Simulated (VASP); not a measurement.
# KPbO3 (Pm-3m) in VASP: single point with LDA

Aim: the single point of KPbO3 with LDA.

All numbers are computed with VASP 6.6.1; they aren't measurements. Logs are shortened: lines on timing, memory, paths and dates and some standing lists are left out, and cuts for length are marked.

**1. The cell of the first run**

Symmetry: Pm-3m, No. 221, cubic system. Conventional cell: a = 4.361 Å, b = 4.361 Å, c = 4.361 Å, α = 90.00°, β = 90.00°, γ = 90.00°. Within 4.1 Å of K (site symmetry m-3m) lie 12 O at 3.08 Å and 8 Pb at 3.78 Å. Within 2.9 Å of Pb (site symmetry m-3m) lie 6 O at 2.18 Å. Within 2.9 Å of O (site symmetry 4/mmm) lie 2 Pb at 2.18 Å.

**2. Single point, LDA**

File INCAR:

```
ALGO = Normal
EDIFF = 1E-6
ENCUT = 600
GGA = CA
GGA_COMPAT = False
ISIF = 2
ISMEAR = 1
LASPH = True
LCHARG = False
LREAL = False
LWAVE = False
NBANDS = 28
NELM = 120
PREC = Accurate
SIGMA = 0.05
```

File KPOINTS:

```
k-points
0
Gamma
  5 5 5
```

File POSCAR:

```
KPbO3
1.0
    4.3607840000      0.0000000000      0.0000000000
    0.0000000000      4.3607840000      0.0000000000
    0.0000000000      0.0000000000      4.3607840000
K Pb O
1 1 3
Direct
    0.0000000000      0.0000000000      0.0000000000
    0.5000000000      0.5000000000      0.5000000000
    0.5000000000      0.5000000000      0.0000000000
    0.5000000000      0.0000000000      0.5000000000
    0.0000000000      0.5000000000      0.5000000000
```

Potentials or basis: VASP PAW LDA potentials, release 64 (K_sv, Pb_d, O).

The run is started by

```
$ cat potpaw_LDA.64/K_sv/POTCAR potpaw_LDA.64/Pb_d/POTCAR potpaw_LDA.64/O/POTCAR > POTCAR
$ mpirun -np 1 vasp_std > vasp.out
```

OUTCAR:

```text
EDIFF = 1E-6
   ENCUT = 600
   GGA = CA
   ISIF = 2
   ISMEAR = 1
   LASPH = True
   LREAL = False
   NELM = 120
   PREC = Accurate

 ion  position               nearest neighbor table
   1  0.000  0.000  0.000-   2 3.78   2 3.78   2 3.78   2 3.78   2 3.78   2 3.78   2 3.78   2 3.78

   2  0.500  0.500  0.500-   3 2.18   4 2.18   5 2.18   3 2.18   4 2.18   5 2.18   1 3.78   1 3.78
                             1 3.78   1 3.78   1 3.78   1 3.78   1 3.78   1 3.78
   3  0.500  0.500  0.000-   2 2.18   2 2.18
   4  0.500  0.000  0.500-   2 2.18   2 2.18
   5  0.000  0.500  0.500-   2 2.18   2 2.18

  LATTYP: Found a simple cubic cell.
 ALAT       =     4.3607840000

  Lattice vectors:

 A1 = (   4.3607840000,   0.0000000000,   0.0000000000)
 A2 = (   0.0000000000,   4.3607840000,   0.0000000000)
 A3 = (   0.0000000000,   0.0000000000,   4.3607840000)

Analysis of symmetry for initial positions (statically):
=====================================================================
 Subroutine PRICEL returns:
 Original cell was already a primitive cell.

 Routine SETGRP: Setting up the symmetry group for a
 simple cubic supercell.

 Subroutine GETGRP returns: Found 48 space group operations
 (whereof 48 operations were pure point group operations)
 out of a pool of 48 trial point group operations.

The static configuration has the point symmetry O_h .

Analysis of symmetry for dynamics (positions and initial velocities):
=====================================================================
 Subroutine PRICEL returns:
 Original cell was already a primitive cell.

 Routine SETGRP: Setting up the symmetry group for a
 simple cubic supercell.

 Subroutine GETGRP returns: Found 48 space group operations
 (whereof 48 operations were pure point group operations)
 out of a pool of 48 trial point group operations.

The dynamic configuration has the point symmetry O_h .

 Subroutine INISYM returns: Found 48 space group operations
 (whereof 48 operations are pure point group operations),
 and found     1 'primitive' translations

----------------------------------------------------------------------------------------

                                     Primitive cell

  volume of cell :      82.9266
[... 77 lines left out ...]
   LASPH  =      T    aspherical Exc in radial PAW
   ENCUT  =  600.0 eV  44.10 Ry    6.64 a.u.   8.71  8.71  8.71*2*pi/ulx,y,z
   NELM   =    120;   NELMIN=  2; NELMDL= -5     # of ELM steps
   EDIFF  = 0.1E-05   stopping-criterion for ELM
   LREAL  =      F    real-space projection
   EDIFFG = 0.1E-04   stopping-criterion for IOM
   NSW    =      0    number of steps for IOM
   IBRION =     -1    ionic relax: 0-MD 1-quasi-New 2-CG
   NFREE  =      0    steps in history (QN), initial steepest desc. (CG)
   ISIF   =      2    stress and relaxation
   ISYM   =      2    0-nonsym 1-usesym 2-fastsym
   POTIM  = 0.5000    time-step for ionic-motion
   TEBEG  =    0.0;   TEEND  =   0.0 temperature during run
   PSTRESS=    0.0 pullay stress
   NELECT =      41.0000    total number of electrons
   NUPDOWN=      -1.0000    fix difference up-down
   EMIN   =  10.00;   EMAX   =-10.00  energy-range for DOS
   EFERMI =   0.00;   METHOD = LEGACY
   ISMEAR =     1;   SIGMA  =   0.05  broadening in eV -4-tet -1-fermi 0-gaus
   EFERMI_NEDOS =   21; number of points for ismear=-14 and -15
   IALGO  =     38    algorithm
   IMIX   =      4    mixing-type and parameters
     AMIX     =   0.40;   BMIX     =  1.00
     AMIX_MAG =   1.60;   BMIX_MAG =  1.00
  volume/ion in A,a.u.               =      16.59       111.92
  Fermi-wavevector in a.u.,A,eV,Ry     =   1.294508  2.446266 22.799990  1.675752
  Thomas-Fermi vector in A             =   2.426087
   LORBIT       =      0    0 simple, 1 ext, 2 COOP (PROOUT), +10 PAW based schemes
   GGA     = CA    functional components
   LHFCALC =     F    Hartree Fock is set to
   AEXX    =    0.0000 exact exchange contribution
   IVDW    =     0    specifies the selected vdW correction
   LEPSILON=     F    determine dielectric tensor
   LRPA    =     F    only Hartree local field effects (RPA)
 non-spin polarized calculation
 Methfessel and Paxton  Order N= 1 SIGMA  =   0.05
  energy-cutoff  :      600.00
  volume of cell :       82.93
 maximum number of plane-waves:      2789
 NGX is ok and might be reduce to    36

 number of electron      40.9999985 magnetization

 Free energy of the ion-electron system (eV)
  ---------------------------------------------------
  ext. energy  EPLUGINS =         0.00000000
  ---------------------------------------------------
  free energy    TOTEN  =       -26.46281035 eV

  energy without entropy =      -26.46232495  energy(sigma->0) =      -26.46264855

 E-fermi :   0.7355     XC(G=0): -10.1980

 val. band max:        0.7072828483   @ k =   0.4000   0.2000   0.2000
 cond. band min:       0.9482367963   @ k =   0.4000   0.4000   0.4000
 fundamental gap:      0.2409539479
 Fermi energy:         0.7354909149

 k-point     1 :       0.0000    0.0000    0.0000
  band No.  band energies     occupation
      1     -25.9548      2.00000
      2     -16.2325      2.00000
      3     -16.2325      2.00000
      4     -15.9257      2.00000
      5     -13.9406      2.00000
      6     -13.9406      2.00000
[... 299 lines left out ...]
     27      11.8359      0.00000
     28      11.9450      0.00000

------------------------ aborting loop because EDIFF is reached ----------------------------------------

  FORCE on cell =-STRESS in cart. coord.  units (eV):
  Direction    XX          YY          ZZ          XY          YZ          ZX
  --------------------------------------------------------------------------------------
  -------------------------------------------------------------------------------------
  Total       -3.9136358     -3.9136358     -3.9136358      0.0000000      0.0000000     -0.0000000
  in kB      -75.6131375    -75.6131375    -75.6131375      0.0000000      0.0000000     -0.0000000
  external PRESSURE =     -75.6131375 kB  Pullay stress =       0.0000000 kB

 VOLUME and BASIS-vectors are now :
 -----------------------------------------------------------------------------
  energy-cutoff  :      600.00
  volume of cell :       82.93
      direct lattice vectors                 reciprocal lattice vectors
     4.360784000  0.000000000  0.000000000     0.229316563  0.000000000  0.000000000
     0.000000000  4.360784000  0.000000000     0.000000000  0.229316563  0.000000000
     0.000000000  0.000000000  4.360784000     0.000000000  0.000000000  0.229316563

 POSITION                                       TOTAL-FORCE (eV/Angst)
 -----------------------------------------------------------------------------------
      0.00000      0.00000      0.00000         0.000000      0.000000      0.000000
      2.18039      2.18039      2.18039         0.000000      0.000000      0.000000
      2.18039      2.18039      0.00000         0.000000      0.000000      0.000000
      2.18039      0.00000      2.18039         0.000000      0.000000      0.000000
      0.00000      2.18039      2.18039         0.000000      0.000000      0.000000
 -----------------------------------------------------------------------------------
    total drift:                                0.000000      0.000000      0.000000

  FREE ENERGIE OF THE ION-ELECTRON SYSTEM (eV)
  ---------------------------------------------------
  free  energy   TOTEN  =       -26.4628103467 eV

  energy  without entropy=      -26.4623249493  energy(sigma->0) =      -26.46264855
```

stdout:

```text
POSCAR found type information on POSCAR K PbO
 POSCAR found :  3 types and       5 ions
 scaLAPACK will be used
 LDA part: xc-table for (Slater(with rela. corr.)+CA(PZ))
 , standard interpolation
 POSCAR, INCAR and KPOINTS ok, starting setup
 FFT: planning ... GRIDC
 FFT: planning ... GRID_SOFT
 FFT: planning ... GRID
 WAVECAR not read
 entering main loop
```

Wall time 15 s (1 thread of Intel Xeon 8481C, shared host); peak memory 0.18 GiB.

What came out:

- Free energy: -26.4628 eV
- Pressure: -7.6 GPa
- Band gap on the k mesh: zero (an odd number of electrons rules out a gap without spin polarisation)

Caveat: the cell stands under tension; spin-orbit coupling is left out, which moves the levels of the heavy elements; an odd number of electrons without spin polarisation forces a metal; a magnetic or distorted state may lie lower.

The gap in the log of VASP goes by the Fermi energy; the results here count the filled bands.